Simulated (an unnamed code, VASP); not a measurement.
Two plane-wave programs on Hf2ClO4

File INCAR:

```
SYSTEM = Hf2ClO4
PREC = Accurate
ENCUT = 520
EDIFF = 1E-6
ISMEAR = 0
SIGMA = 0.05
LREAL = .FALSE.
LASPH = .TRUE.
NELM = 200
ALGO = Normal
ISIF = 2
LWAVE = .FALSE.
LCHARG = .FALSE.
ISPIN = 2
MAGMOM = 0 0 0 0 0 0 1
LORBIT = 11
LMAXMIX = 4
LDIPOL = .TRUE.
IDIPOL = 3
DIPOL = 0.5 0.5 0.320
GGA = PE
IVDW = 12
NBANDS = 38
GGA_COMPAT = .FALSE.
NELMDL = -8
```

Contents of KPOINTS:

```
Automatic mesh
0
G
  9 9 1
  0 0 0
```

POSCAR

```
Hf2ClO4
1.0
    3.5874453701      0.0000000000      0.0000000000
   -1.7937226850      3.1068188252      0.0000000000
    0.0000000000      0.0000000000     21.4612281329
O Hf Cl
4 2 1
Direct
    0.0000000000      0.0000000000      0.1863826234
    0.3333333333      0.6666666667      0.2546251504
    0.6666666667      0.3333333333      0.3182215794
    0.0000000000      0.0000000000      0.3895969085
    0.6666666667      0.3333333333      0.2205038869
    0.3333333333      0.6666666667      0.3527665830
    0.3333333333      0.1666666667      0.5200647448
```

Input for the unnamed code:

```yaml
crystal:
  lattice:
    - [3.5874453701, 0.0, 0.0]
    - [-1.793722685, 3.1068188252, 0.0]
    - [0.0, 0.0, 21.4612281329]
  atoms:
    - { symbol: O, position: [0.0, 0.0, 0.1863826234] }
    - { symbol: Hf, position: [0.6666666667, 0.3333333333, 0.2205038869] }
    - { symbol: O, position: [0.3333333333, 0.6666666667, 0.2546251504] }
    - { symbol: O, position: [0.6666666667, 0.3333333333, 0.3182215794] }
    - { symbol: Hf, position: [0.3333333333, 0.6666666667, 0.352766583] }
    - { symbol: O, position: [0.0, 0.0, 0.3895969085] }
    - { symbol: Cl, position: [0.3333333333, 0.1666666667, 0.5200647448], spin: 1.0 }
basis:
  ecutwfc: 420
kpoints:
  mp_grid: { grid: [9, 9, 1] }
hamiltonian:
  xc: pbe
  pseudopotentials: { kind: paw, paw: { folder: soft_1 } }
  dispersion: d3bj
scf:
  occupations: { method: gaussian, width: 0.05 }
output:
  forces: true
  eigenvalues: true
  populations: true
magnetization:
  spin_polarized: true
efield:
  axis: 3
  dipole_correction: true
  ramp_width: 0.04
```

Alike in both runs: task single point; functional PBE; dispersion D3(BJ); k mesh 9 × 9 × 1; occupations gaussian, width 0.05 eV; collinear spin.

|  | VASP | unnamed code |
| --- | --- | --- |
| version | VASP 6.6.1 | unnamed code |
| potentials or method | VASP PAW PBE potentials, release 64 (O, Hf_pv, Cl) | scalar-relativistic, plane waves, PAW |
| plane-wave cutoff (eV) | 520 | 420 |
| valence electrons in the cell | 51 | 83 |

|  | VASP | unnamed code | unnamed code less VASP |
| --- | --- | --- | --- |
| gap on the k mesh at the Fermi level (eV) | none | none | - |
| rms of the force components (eV/Å) | 0.223 | 0.225 | +0.0021 |
| net moment per atom (μB) | 0.14 | 0.14 | 0.000 |
| size of the moment on the site where the two differ most (μB) | 0.70 | 0.84 | +0.134 |

Site moments also hang on the region over which each program counts them. A gap of «none» marks a metal or a gap that the smearing closes. VASP's potentials hold 51 valence electrons a cell and the unnamed code's 83, so a difference there can come from the potentials and not from the codes.

Neither program's run includes spin-orbit coupling.

Cost of the runs:

- unnamed code: 110 s of wall time on 1 thread of an Arm Neoverse V2, started by `dft run input.yaml --threads 1 --pin off --max-ram 3072MiB --backend cpu --events-out ev --progress --plain --runs-dir out`.

Each run was timed once on a host shared with other jobs, which can slow it. A run may also have computed things that aren't shown. The unnamed code was a development build.
